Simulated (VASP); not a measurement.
# PtS2 in VASP: relaxation of the atoms with PBE+D3(BJ)

Aim: the relaxation of the atoms of PtS2 with PBE+D3(BJ).

Program: VASP 6.6.1. These are calculated values, not measurements. Logs are shortened: lines on timing, memory, paths and dates and some standing lists are left out, and cuts for length are marked.

## Step 1: The cell of the first run

The cell holds a slab with vacuum, 6 atoms: a = 3.542 Å, b = 3.542 Å, c = 22.467 Å, α = 90.00°, β = 90.00°, γ = 120.00°.

## Step 2: Relaxation of the atoms, PBE+D3(BJ) (layers slid over each other)

Input file INCAR:

```
SYSTEM = PtS2
ALGO = Normal ; DIPOL = 0.5 0.5 0.389
EDIFF = 1E-7 ; EDIFFG = -0.003
ENCUT = 450 ; GGA = PE
GGA_COMPAT = .FALSE. ; IBRION = 2
IDIPOL = 3 ; ISIF = 2
ISMEAR = 0 ; IVDW = 12
KPAR = 4 ; LASPH = .TRUE.
LCHARG = .FALSE. ; LDIPOL = .TRUE.
LREAL = .FALSE. ; LWAVE = .FALSE.
NELM = 120 ; NELMDL = -8
NELMIN = 4 ; NSW = 40
PREC = Accurate ; SIGMA = 0.05
```

Input file KPOINTS:

```
k-points
0
G
  9 9 1
  0 0 0
```

Input file POSCAR:

```
PtS2
1.0
    3.5415277692      0.0000000000      0.0000000000
   -1.7707638846      3.0670530163      0.0000000000
    0.0000000000      0.0000000000     22.4670602589
S Pt
4 2
Selective dynamics
Direct
    0.6666666667      0.3333333333      0.2002932270  F F F
    0.3333333333      0.6666666667      0.3107003403  F F T
    0.3333333333      1.0000000000      0.4663578872  F F T
    0.0000000000      1.3333333333      0.5767660831  F F T
    0.0000000000      0.0000000000      0.2555740805  F F T
   -0.3333333333      0.6666666667      0.5214846538  F F T
```

Potentials or basis: VASP PAW PBE potentials, release 64 (S, Pt).

Started as:

```
$ cat potpaw_PBE.64/S/POTCAR potpaw_PBE.64/Pt/POTCAR > POTCAR
$ mpirun -np 4 vasp_std > vasp.out
```

OUTCAR:

```text
SYSTEM = PtS2
   EDIFF = 1E-7
   EDIFFG = -0.003
   ENCUT = 450
   GGA = PE
   IBRION = 2
   ISIF = 2
   ISMEAR = 0
   IVDW = 12
   LASPH = .TRUE.
   LREAL = .FALSE.
   NELM = 120
   NELMDL = -8
   NELMIN = 4
   NSW = 40
   PREC = Accurate
 IVDW          = 12

 ion  position               nearest neighbor table
   1  0.667  0.333  0.200-   5 2.39   5 2.39   5 2.39
   2  0.333  0.667  0.311-   5 2.39   5 2.39   5 2.39
   3  0.333  0.000  0.466-   6 2.39   6 2.39   6 2.39
   4  0.000  0.333  0.577-   6 2.39   6 2.39   6 2.39
   5  0.000  0.000  0.256-   2 2.39   2 2.39   2 2.39   1 2.39   1 2.39   1 2.39
   6  0.667  0.667  0.521-   3 2.39   3 2.39   3 2.39   4 2.39   4 2.39   4 2.39

  LATTYP: Found a hexagonal cell.
 ALAT       =     3.5415277692
 C/A-ratio  =     6.3438893390

  Lattice vectors:

 A1 = (   3.5415277692,   0.0000000000,   0.0000000000)
 A2 = (  -1.7707638846,   3.0670530163,   0.0000000000)
 A3 = (   0.0000000000,   0.0000000000,  22.4670602589)

Analysis of symmetry for initial positions (statically):
=====================================================================
 Subroutine PRICEL returns:
 Original cell was already a primitive cell.

 Routine SETGRP: Setting up the symmetry group for a
 hexagonal supercell.

 Subroutine GETGRP returns: Found  2 space group operations
 (whereof  1 operations were pure point group operations)
 out of a pool of 24 trial point group operations.

The static configuration has the point symmetry C_1 .
 The point group associated with its full space group is S_2 .

Analysis of symmetry for dynamics (positions and initial velocities):
=====================================================================
 Subroutine PRICEL returns:
 Original cell was already a primitive cell.

 Routine SETGRP: Setting up the symmetry group for a
 hexagonal supercell.

 Subroutine GETGRP returns: Found  2 space group operations
 (whereof  1 operations were pure point group operations)
 out of a pool of 24 trial point group operations.

The dynamic configuration has the point symmetry C_1 .
 The point group associated with its full space group is S_2 .

Analysis of constrained symmetry for selective dynamics:
=====================================================================
 Subroutine PRICEL returns:
 Original cell was already a primitive cell.

 Routine SETGRP: Setting up the symmetry group for a
 hexagonal supercell.

 Subroutine GETGRP returns: Found  1 space group operations
 (whereof  1 operations were pure point group operations)
 out of a pool of 24 trial point group operations.

The constrained configuration has the point symmetry C_1 .

 Subroutine INISYM returns: Found  1 space group operations
 (whereof  1 operations are pure point group operations),
 and found     1 'primitive' translations

----------------------------------------------------------------------------------------

                                     Primitive cell

  volume of cell :     244.0384

  direct lattice vectors                    reciprocal lattice vectors
     3.541527769  0.000000000  0.000000000     0.282364015  0.163022940  0.000000000
    -1.770763885  3.067053016  0.000000000     0.000000000  0.326045880  0.000000000
     0.000000000  0.000000000 22.467060259     0.000000000  0.000000000  0.044509606

  length of vectors
     3.541527769  3.541527769 22.467060259     0.326045880  0.326045880  0.044509606

  position of ions in fractional coordinates (direct lattice)
     0.666666667  0.333333333  0.200293227
     0.333333333  0.666666667  0.310700340
     0.333333333  0.000000000  0.466357887
     0.000000000  0.333333333  0.576766083
     0.000000000  0.000000000  0.255574080
     0.666666667  0.666666667  0.521484654

  ion indices of the primitive-cell ions
   primitive index   ion index
                 1           1
                 2           2
                 3           3
                 4           4
                 5           5
                 6           6

----------------------------------------------------------------------------------------

 KPOINTS: k-points

Automatic generation of k-mesh.
 Grid dimensions read from file:
 generate k-points for:    9    9    1

 Generating k-lattice:

  Cartesian coordinates                     Fractional coordinates (reciprocal lattice)
     0.031373779  0.018113660  0.000000000     0.111111111  0.000000000  0.000000000
     0.000000000  0.036227320  0.000000000     0.000000000  0.111111111  0.000000000
     0.000000000  0.000000000  0.044509606     0.000000000  0.000000000  1.000000000

  Length of vectors
     0.036227320  0.036227320  0.044509606

  Shift w.r.t. Gamma in fractional coordinates (k-lattice)
     0.000000000  0.000000000  0.000000000

 Subroutine IBZKPT returns following result:
 ===========================================

 Found     41 irreducible k-points:

 Following reciprocal coordinates:
            Coordinates               Weight
  0.000000  0.000000  0.000000      1.000000
  0.111111 -0.000000  0.000000      2.000000
  0.000000  0.111111  0.000000      2.000000
 -0.111111  0.111111  0.000000      2.000000
  0.222222 -0.000000  0.000000      2.000000
  0.000000  0.222222  0.000000      2.000000
[... 16 lines left out ...]
  0.333333  0.111111  0.000000      2.000000
 -0.111111  0.444444  0.000000      2.000000
 [... further k-points ...]
   k-points           NKPTS =     41   k-points in BZ     NKDIM =     41   number of bands    NBANDS=     26
   number of dos      NEDOS =    301   number of ions     NIONS =      6
   total plane-waves  NPLWV = 125440
   dimension x,y,z NGX =    28 NGY =   28 NGZ =  160
   dimension x,y,z NGXF=    56 NGYF=   56 NGZF=  320
   ions per type =               4   2
   NGX,Y,Z   is equivalent  to a cutoff of  13.14, 13.14, 11.84 a.u.
   NGXF,Y,Z  is equivalent  to a cutoff of  26.29, 26.29, 23.68 a.u.
 SYSTEM =  PtS2
   PREC   = accura    normal or accurate (medium, high low for compatibility)
   ISTART =      0    job   : 0-new  1-cont  2-samecut
   ICHARG =      2    charge: 1-file 2-atom 10-const
   ISPIN  =      1    spin polarized calculation?
   LNONCOLLINEAR =      F non collinear calculations
   LSORBIT =      F    spin-orbit coupling
   LASPH  =      T    aspherical Exc in radial PAW
   ENCUT  =  450.0 eV  33.07 Ry    5.75 a.u.   6.13  6.13 38.86*2*pi/ulx,y,z
   NELM   =    120;   NELMIN=  4; NELMDL= -8     # of ELM steps
   EDIFF  = 0.1E-06   stopping-criterion for ELM
   LREAL  =      F    real-space projection
   EDIFFG = -.3E-02   stopping-criterion for IOM
   NSW    =     40    number of steps for IOM
   IBRION =      2    ionic relax: 0-MD 1-quasi-New 2-CG
   NFREE  =      1    steps in history (QN), initial steepest desc. (CG)
   ISIF   =      2    stress and relaxation
   ISYM   =      2    0-nonsym 1-usesym 2-fastsym
   POTIM  = 0.5000    time-step for ionic-motion
   TEBEG  =    0.0;   TEEND  =   0.0 temperature during run
   PSTRESS=    0.0 pullay stress
   NELECT =      44.0000    total number of electrons
   NUPDOWN=      -1.0000    fix difference up-down
   EMIN   =  10.00;   EMAX   =-10.00  energy-range for DOS
   EFERMI =   0.00;   METHOD = LEGACY
   ISMEAR =     0;   SIGMA  =   0.05  broadening in eV -4-tet -1-fermi 0-gaus
   EFERMI_NEDOS =   21; number of points for ismear=-14 and -15
   IALGO  =     38    algorithm
   IMIX   =      4    mixing-type and parameters
     AMIX     =   0.40;   BMIX     =  1.00
     AMIX_MAG =   1.60;   BMIX_MAG =  1.00
  volume/ion in A,a.u.               =      40.67       274.48
  Fermi-wavevector in a.u.,A,eV,Ry     =   0.924854  1.747720 11.637800  0.855354
  Thomas-Fermi vector in A             =   2.050645
   LORBIT       =      0    0 simple, 1 ext, 2 COOP (PROOUT), +10 PAW based schemes
   GGA     = PE    functional components
   LHFCALC =     F    Hartree Fock is set to
   AEXX    =    0.0000 exact exchange contribution
   IVDW    =    12    specifies the selected vdW correction
   LEPSILON=     F    determine dielectric tensor
   LRPA    =     F    only Hartree local field effects (RPA)
 conjugate gradient relaxation of ions
 non-spin polarized calculation
 Gauss-broadening in eV      SIGMA  =   0.05
  energy-cutoff  :      450.00
  volume of cell :      244.04
 maximum number of plane-waves:      5340
 NGX is ok and might be reduce to    28

--------------------------------------- Ionic step        1  -------------------------------------------

 number of electron      44.0000000 magnetization

 Free energy of the ion-electron system (eV)
  ---------------------------------------------------
  ext. energy  EPLUGINS =         0.00000000
  ---------------------------------------------------
  free energy    TOTEN  =       -30.89367814 eV

  energy without entropy =      -30.89367814  energy(sigma->0) =      -30.89367814

------------------------ aborting loop because EDIFF is reached ----------------------------------------

 Edisp (eV)   -1.88246

 E8    (eV) :    -0.7802
[... 117 lines left out ...]
  FREE ENERGIE OF THE ION-ELECTRON SYSTEM (eV)
  ---------------------------------------------------
  free  energy   TOTEN  =       -32.7768691965 eV

  energy  without entropy=      -32.7768691965  energy(sigma->0) =      -32.77686920

[... ionic steps 4 to 33 ...]

--------------------------------------- Ionic step       34  -------------------------------------------

 number of electron      44.0000001 magnetization

------------------------ aborting loop because EDIFF is reached ----------------------------------------
[... 77 lines left out ...]
  FREE ENERGIE OF THE ION-ELECTRON SYSTEM (eV)
  ---------------------------------------------------
  free  energy   TOTEN  =       -32.8001425429 eV

  energy  without entropy=      -32.8001425429  energy(sigma->0) =      -32.80014254

 dipolmoment           0.000000      0.000000     -0.000007 electrons x Angstroem

--------------------------------------- Ionic step       36  -------------------------------------------

 number of electron      44.0000001 magnetization

 dipolmoment           0.000000      0.000000      0.000016 electrons x Angstroem

 Free energy of the ion-electron system (eV)
  ---------------------------------------------------
  ext. energy  EPLUGINS =         0.00000000
  ---------------------------------------------------
  free energy    TOTEN  =       -30.84506488 eV

  energy without entropy =      -30.84506488  energy(sigma->0) =      -30.84506488

 E-fermi :  -0.1296     XC(G=0):  -5.3817

 val. band max:       -0.3916255189   @ k =  -0.2222   0.1111   0.0000
 cond. band min:       0.8080599964   @ k =   0.2222  -0.0000   0.0000
 fundamental gap:      1.1996855153
 Fermi energy:        -0.1296207755

 k-point     1 :       0.0000    0.0000    0.0000
  band No.  band energies     occupation
      1     -14.9670      2.00000
      2     -14.8790      2.00000
      3     -12.7930      2.00000
      4     -12.6009      2.00000
      5      -6.4273      2.00000
      6      -6.4259      2.00000
[... 685 lines left out ...]
     25       1.8396      0.00000
     26       2.0220      0.00000

 [... further k-points ...]

------------------------ aborting loop because EDIFF is reached ----------------------------------------

 vacuum level on the upper side and lower side of the slab       (xc-potential included)        -0.068        -0.056

 Edisp (eV)   -1.95508

 E8    (eV) :    -0.8099

  FORCE on cell =-STRESS in cart. coord.  units (eV):
  Direction    XX          YY          ZZ          XY          YZ          ZX
  --------------------------------------------------------------------------------------
  -------------------------------------------------------------------------------------
  Total      -0.20456    -0.00036    -0.07879    -0.05908     0.32304    -0.17021
  in kB      -1.34302    -0.00236    -0.51729    -0.38788     2.12088    -1.11750
  external pressure =       -0.62 kB  Pullay stress =        0.00 kB
[... 21 lines left out ...]
  FREE ENERGIE OF THE ION-ELECTRON SYSTEM (eV)
  ---------------------------------------------------
  free  energy   TOTEN  =       -32.8001431593 eV

  energy  without entropy=      -32.8001431593  energy(sigma->0) =      -32.80014316

 reached required accuracy - stopping structural energy minimisation

 vacuum level on the upper side and lower side of the slab         5.436         5.439
```

Run time: 41 min. Hardware: 4 MPI ranks of Intel Xeon Platinum 8375C at 2.90GHz (Ice Lake), shared host; peak memory 0.49 GiB.

What came out:

```
Free energy                : -32.8001 eV
Energy gained by relaxing  : 4.0 meV/atom
Ionic steps                : 36
Band gap on the k mesh     : 1.20 eV (least direct gap 1.33 eV)
Dispersion energy per atom : -0.326 eV
```

Step by step:
```
step  energy change (eV)  largest force on free atoms (eV/Å)  pressure (GPa)
   1              0.0000                              0.0366           -0.32
   2             -0.0002                              0.0332           -0.32
   3             -0.0007                              0.0367           -0.35
   4             -0.0011                              0.1148           -0.40
   5             -0.0012                              0.1054           -0.41
   6             -0.0015                              0.0787           -0.43
   7             -0.0018                              0.0964           -0.49
   8             -0.0021                              0.0914           -0.49
   9             -0.0031                              0.0773           -0.48
  10             -0.0046                              0.0552           -0.46
  11             -0.0067                              0.0957           -0.43
  12             -0.0065                              0.2173           -0.36
  13             -0.0073                              0.1436           -0.40
  14             -0.0077                              0.1332           -0.38
  15             -0.0087                              0.1272           -0.33
  16             -0.0103                              0.1189           -0.22
  17             -0.0115                              0.1822            0.00
  18             -0.0129                              0.1708            0.04
  19             -0.0152                              0.1398            0.14
  20             -0.0130                              0.3750            0.37
  21             -0.0155                              0.1594            0.20
  22             -0.0180                              0.1386            0.16
  23             -0.0229                              0.0776            0.03
  24             -0.0188                              0.1505           -0.18
  25             -0.0238                              0.0527           -0.03
  26             -0.0238                              0.0511           -0.04
  27             -0.0240                              0.0149           -0.07
  28             -0.0240                              0.0184           -0.08
  29             -0.0240                              0.0096           -0.08
  30             -0.0240                              0.0090           -0.08
  31             -0.0240                              0.0056           -0.07
  32             -0.0240                              0.0041           -0.07
  33             -0.0240                              0.0052           -0.06
  34             -0.0240                              0.0035           -0.06
  35             -0.0240                              0.0031           -0.07
  36             -0.0240                              0.0023           -0.06
```

Final structure:
```
S Pt
1.0
     3.54153    0.00000    0.00000
    -1.77076    3.06705    0.00000
     0.00000    0.00000   22.46706
S Pt
4 2
Direct
  0.66667 0.33333 0.20029
  0.33333 0.66667 0.31037
  0.33333 0.00000 0.44873
  0.00000 0.33333 0.55879
  0.00000 0.00000 0.25553
  0.66667 0.66667 0.50357
```

Levels at points of the mesh, in eV from the valence-band top:
```
           k point  band 20  band 21  band 22  band 23  band 24  band 25
(0.00, 0.00, 0.00)    -0.70    -0.68    -0.43     2.74     2.75     2.84
```

Caveat: the cell differs from its parent crystal (layers slid over each other); spin-orbit coupling is left out, which moves the levels of the heavy elements.
